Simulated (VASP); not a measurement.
The system is PmTe.

```
Pm Te
1.0
     3.76291    0.00000    0.00000
     0.00000    3.76291    0.00000
     0.00000    0.00000    3.76291
Pm Te
1 1
Direct
  0.00000 0.00000 0.00000
  0.50000 0.50000 0.50000
```

Base run:

* Program: VASP 6.6.1
* Functional: LDA
* Potentials or basis: VASP PAW PBE potentials, release 64 (Pm, Te)
* Cutoff: 600 eV
* k mesh: 5 × 5 × 5
* Occupations: gaussian, width 0.05 eV
* Spin: collinear spin, ferromagnetic start
* Starting moments: [4.0, 0.0] μB

Its results: pressure 1.6 GPa.

Task: The run is repeated on the same cell with these changes: spin from collinear spin, ferromagnetic start to no spin polarisation; further incar settings from ALGO = Normal; EDIFF = 1e-06; NBANDS = 22 to ALGO = Normal; EDIFF = 1e-06; NBANDS = 18. What comes out?

Result: Pressure -2.4 GPa.

Caveats: the PAW data sets were made with another functional, which shifts forces and pressure a little; the magnetic or orbital state may not be the lowest (at least some runs); an odd number of electrons without spin polarisation forces a metal (at least some runs); a magnetic or distorted state may lie lower (at least some runs).

Of two timed runs behind this (LDA single point; inputs of 2 atoms), the shorter took 12 s of wall time and the longer 36 s, on one MPI rank of Intel Xeon 8481C. Launch command: `mpirun -np 1 vasp_std > vasp.out`. The hosts were shared, so the times are rough.
